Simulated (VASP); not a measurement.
A run of VASP 6.6.1:

File INCAR:

```
SYSTEM = HfO2
ALGO = Normal ; EDIFF = 1E-6
ENCUT = 520 ; GGA = PE
ISIF = 2 ; ISMEAR = 0
LASPH = .TRUE. ; LCHARG = .FALSE.
LREAL = .FALSE. ; LWAVE = .FALSE.
NBANDS = 56 ; NELM = 60
PREC = Accurate ; SIGMA = 0.05
```

The input KPOINTS:

```
k-points
0
G
  4 4 4
  0 0 0
```

POSCAR

```
HfO2
1.0
    5.2938028960      0.0000000000      0.0000000000
    0.0000000000      5.0692310269      0.0000000000
    0.0000000000      0.0000000000      5.1009634354
Hf O
4 8
Direct
    0.0326151388      0.2662882046      0.2399856306
    0.4673848612      0.2662882046      0.7399856306
    0.5326151388      0.7337117954      0.2399856306
    0.9673848612      0.7337117954      0.7399856306
    0.3653937384      0.0675958046      0.3831527449
    0.1346062616      0.0675958046      0.8831527449
    0.7291834888      0.4628122349      0.4898616244
    0.7708165112      0.4628122349      0.9898616244
    0.2708165112      0.5371877651      0.9898616244
    0.2291834888      0.5371877651      0.4898616244
    0.8653937384      0.9324041954      0.3831527449
    0.6346062616      0.9324041954      0.8831527449
```

Potentials or basis: VASP PAW PBE potentials, release 64 (Hf_pv, O).

The run is started by

```sh
$ cat potpaw_PBE.64/Hf_pv/POTCAR potpaw_PBE.64/O/POTCAR > POTCAR
$ mpirun -np 1 vasp_std > vasp.out
```

Hardware: 1 thread of Intel(R) Xeon(R) 6975P-C (Granite Rapids), with other jobs on the host.

Problem. How long does it take, and how much memory?

Solution. Wall time 86 s on 1 thread of Intel(R) Xeon(R) 6975P-C (Granite Rapids), with other jobs on the host, peak memory 0.32 GiB. Counts: scf iterations 14, k points 27.
